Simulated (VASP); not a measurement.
**GaBi2B: single point with PBEsol**

The system is GaBi2B.

```
CELL_PARAMETERS angstrom
4.16977 0.00000 0.00000
0.00000 4.16977 0.00000
0.00000 0.00000 6.02376
ATOMIC_POSITIONS crystal
B 0.00000 0.00000 0.00000
Bi 0.00000 0.50000 0.21889
Bi 0.50000 0.00000 0.78111
Ga 0.50000 0.50000 0.50000
```

```yaml
Program: VASP 6.6.1
Task: single point
Functional: PBEsol
Potentials_or_basis: VASP PAW PBE potentials, release 64 (B, Bi_d, Ga_d)
Cutoff: 500 eV
k_mesh: 4 × 4 × 4
Occupations: fermi-dirac, width 0.02 eV
Spin: no spin polarisation
```

* Pressure: -0.5 GPa
* Largest force: 0.209 eV/Å
* Band gap on the k mesh: zero (bands 23 and 24 overlap by 0.71 eV)

Forces on the atoms (eV/Å):
```
B    0.000  0.000  0.000
Bi   0.000  0.000 -0.209
Bi   0.000  0.000  0.209
Ga   0.000  0.000  0.000
```

Stress tensor (GPa, compression positive):
```
-0.40  0.00  0.00
 0.00 -0.40  0.00
 0.00  0.00 -0.80
```

Levels at points of the mesh, in eV from the Fermi level:
| k point | band 21 | band 22 | band 23 | band 24 | band 25 | band 26 |
| --- | --- | --- | --- | --- | --- | --- |
| (0.00, 0.00, 0.00) | -1.07 | 0.00 | 0.35 | 0.35 | 0.69 | 1.04 |
| (0.50, 0.00, 0.00) | -3.22 | -1.91 | -0.64 | 0.98 | 2.47 | 3.58 |
| (0.50, 0.50, 0.00) | -2.88 | -2.88 | -2.59 | 0.25 | 0.89 | 0.89 |
| (0.00, 0.00, 0.50) | -2.47 | -1.02 | -1.02 | 0.75 | 0.96 | 2.36 |
| (0.50, 0.00, 0.50) | -1.31 | -1.28 | -0.53 | -0.36 | -0.02 | 3.29 |
| (0.50, 0.50, 0.50) | -3.60 | -3.42 | -3.42 | 3.09 | 3.09 | 3.64 |

It took 59 s on 1 thread of Intel Xeon 8481C (shared host), peak memory 0.22 GiB.

Caveat: the k points lie up to 0.38 Å⁻¹ apart, too coarse for converged energies and pressures of a metal; the PAW data sets were made with another functional, which shifts forces and pressure a little; spin-orbit coupling is left out, which moves the levels of the heavy elements.
